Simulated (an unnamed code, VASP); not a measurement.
Two plane-wave programs on Mn

```xyz
2
Lattice="-1.3602 1.6548 1.2133 1.6548 -1.3602 1.2133 2.7728 2.7728 -0.6738" Properties=species:S:1:pos:R:3 pbc="T T T"
Mn    1.5291   -1.2345    1.2133
Mn    0.9056    2.1618    0.8764
```

Alike in both runs: task single point; functional revPBE; k mesh 16 × 16 × 9; occupations fermi-dirac, width 0.1 eV; no spin polarisation.

```csv
,VASP,unnamed code
version,VASP 6.6.1,unnamed code
potentials or method,"VASP PAW PBE potentials, release 64 (Mn_pv)","plane waves (420 eV) with PAW, scalar-relativistic"
plane-wave cutoff (eV),520,420
valence electrons in the cell,26,30
```

The unnamed code gave:

* pressure (GPa): 11.9
* traceless stress, the component that is largest in VASP (GPa): -0.06

Question: Which values does VASP return?

Answer: Pressure (GPa): 11.9; traceless stress, the component that is largest in VASP (GPa): -0.02.

VASP's potentials were made for PBE, not for revPBE. VASP's potentials hold 26 valence electrons a cell and the unnamed code's 30, so a difference there can come from the potentials and not from the codes.
